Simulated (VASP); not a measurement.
A run of VASP 6.6.1 is set up as follows.

INCAR

```
  PREC = Accurate
  ENCUT = 520
  EDIFF = 1E-6
  ISMEAR = 0
  SIGMA = 0.1
  LREAL = F
  LASPH = T
  NELM = 60
  ALGO = Normal
  ISIF = 2
  LWAVE = F
  LCHARG = F
  GGA = PE
  NBANDS = 24
```

File KPOINTS:

```
Automatic mesh
0
Gamma
  4 4 4
```

POSCAR

```
Mo2H3
1.0
    3.4703444451      0.0000000000      0.0000000000
    0.0000000000      3.4703444451      0.0000000000
    0.0000000000      0.0000000000      3.4703444451
H Mo
3 2
Direct
    0.5000000000      0.0000000000      0.0000000000
    0.0000000000      0.5000000000      0.0000000000
    0.0000000000      0.0000000000      0.5000000000
    0.5000000000      0.5000000000      0.5000000000
    0.0000000000      0.0000000000      0.0000000000
```

Potentials or basis: VASP PAW PBE potentials, release 64 (H, Mo_sv).

Run with:

```console
$ cat potpaw_PBE.64/H/POTCAR potpaw_PBE.64/Mo_sv/POTCAR > POTCAR
$ mpirun -np 1 vasp_std > vasp.out
```

**Question.** Estimate the band gap on the k mesh.

**Answer.** Zero (an odd number of electrons rules out a gap without spin polarisation).

**Question.** Predict the pressure.

**Answer.** 0.1 GPa.

Caveat: the k points lie up to 0.45 Å⁻¹ apart, too coarse for converged energies and pressures of a metal; an odd number of electrons without spin polarisation forces a metal; a magnetic or distorted state may lie lower.

Time and hardware: the PBE single point behind this (5 atoms in its input) took 12 s on one MPI rank of Intel Xeon Platinum 8259CL (Skylake/Cascade Lake). The host was shared, so the time is rough.
